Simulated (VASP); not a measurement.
A run of VASP 6.6.1 is set up as follows.

File INCAR:

```
PREC = Accurate ; ENCUT = 500
EDIFF = 1E-6 ; ISMEAR = -1
SIGMA = 0.15 ; LREAL = False
LASPH = True ; NELM = 120
ALGO = Normal ; ISIF = 2
LWAVE = False ; LCHARG = False
GGA = CA ; NBANDS = 16
GGA_COMPAT = False
```

KPOINTS

```
regular mesh
0
Gamma
  12 12 12
```

POSCAR

```
SnAs
1.0
    0.0000000000      2.8359207799      2.8359207799
    2.8359207799      0.0000000000      2.8359207799
    2.8359207799      2.8359207799      0.0000000000
Sn As
1 1
Direct
    0.0000000000      0.0000000000      0.0000000000
    0.5000000000      0.5000000000      0.5000000000
```

Potentials or basis: VASP PAW LDA potentials, release 64 (Sn_d, As).

Run with:

```sh
$ cat potpaw_LDA.64/Sn_d/POTCAR potpaw_LDA.64/As/POTCAR > POTCAR
$ mpirun -np 1 vasp_std > vasp.out
```

(1) Predict the pressure.

(2) Predict the band gap on the k mesh.

Results:

(1) 0.2 GPa.

(2) zero (an odd number of electrons rules out a gap without spin polarisation).

Caveat: spin-orbit coupling is left out, which moves the levels of the heavy elements; an odd number of electrons without spin polarisation forces a metal; a magnetic or distorted state may lie lower.

Cost: the LDA single point behind this (2 atoms in its input) took 79 s (wall time) on one MPI rank of Intel Xeon (Emerald Rapids). The host was shared, so the time is rough.
